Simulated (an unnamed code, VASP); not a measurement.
Two plane-wave programs on ScAl3N3

Contents of INCAR:

```
SYSTEM = ScAl3N3
ALGO = Normal ; EDIFF = 1E-7
EDIFFG = -0.08 ; ENCUT = 600
GGA = PE ; GGA_COMPAT = .FALSE.
IBRION = 2 ; ISIF = 3
ISMEAR = 0 ; LASPH = .TRUE.
LCHARG = .FALSE. ; LREAL = .FALSE.
LWAVE = .FALSE. ; NELM = 120
NELMIN = 4 ; NSW = 36
PREC = Accurate ; SIGMA = 0.2
```

The input KPOINTS:

```
k-points
0
G
  4 4 4
  0 0 0
```

POSCAR

```
ScAl3N3
1.0
    4.9830673900      0.0000000000      0.0000000000
   -2.4915337000      4.3154629500      0.0000000000
    0.0000000000      0.0000000000      4.6832423200
Sc Al N
1 3 3
Direct
    0.0000000000      0.0000000000      0.0000000000
    0.5000000000      0.0000000000      0.0000000000
    0.0000000000      0.5000000000      0.0000000000
    0.5000000000      0.5000000000      0.0000000000
    0.5000000000      0.0000000000      0.5000000000
    0.0000000000      0.5000000000      0.5000000000
    0.5000000000      0.5000000000      0.5000000000
```

Input for the unnamed code:

```yaml
crystal:
  lattice:
    - [4.98306739, 0.0, 0.0]
    - [-2.4915337, 4.31546295, 0.0]
    - [0.0, 0.0, 4.68324232]
  atoms:
    - { symbol: Sc, position: [0.0, 0.0, 0.0] }
    - { symbol: Al, position: [0.5, 0.0, 0.0] }
    - { symbol: Al, position: [0.0, 0.5, 0.0] }
    - { symbol: Al, position: [0.5, 0.5, 0.0] }
    - { symbol: "N", position: [0.5, 0.0, 0.5] }
    - { symbol: "N", position: [0.0, 0.5, 0.5] }
    - { symbol: "N", position: [0.5, 0.5, 0.5] }
basis:
  ecutwfc: 420
kpoints:
  mp_grid: { grid: [4, 4, 4] }
hamiltonian:
  xc: pbe
scf:
  occupations: { method: gaussian, width: 0.2 }
  lower_state_search: "off"
output:
  forces: true
  stress: true
  eigenvalues: true
relax:
  adjacent_minimum: "off"
  f_tol: 0.08
  max_steps: 16
  cell: { stress_tol: 0.8 }
```

Alike in both runs: task relaxation of cell and atoms; functional PBE; k mesh 4 × 4 × 4; occupations gaussian, width 0.2 eV; no spin polarisation.

|  | VASP | unnamed code |
| --- | --- | --- |
| version | VASP 6.6.1 | unnamed code |
| potentials or method | VASP PAW PBE potentials, release 64 (Sc_sv, Al, N), cutoff 600 eV | scalar-relativistic, plane waves, PAW |
| valence electrons in the cell | 35 | 35 |

The unnamed code gave:

```
gap on the k mesh at the Fermi level, each at its own relaxed structure (eV) : none
relaxed volume (Å³/atom)                                                     : 18.62
relaxed length of the cell vector where the two differ most in proportion (Å)              : 6.601
```

Problem. Which values does VASP return?

Solution. gap on the k mesh at the Fermi level, each at its own relaxed structure (eV): none; relaxed volume (Å³/atom): 17.54; relaxed length of the cell vector where the two differ most in proportion (Å): 6.404.

A gap of «none» marks a metal or a gap that the smearing closes. One of these differences is far larger than is usual between the two programs; its cause wasn't traced.

The k mesh is coarse, so the values compare programs but aren't converged. Noted on VASP's run: the volume moved by over 15 %.

Run times:

- unnamed code: 37 s of wall time on 1 thread of an Arm Neoverse V1, started by `dft run input.yaml --threads 1 --pin off --max-ram 2560MiB --backend cpu --events-out ev --progress --plain --runs-dir out`.

Each time is that of a single run on a host shared with other jobs, which can slow it. The unnamed code's time covers its whole relaxation, of 14 steps. The unnamed code was a development build. These times show the scale of the cost.
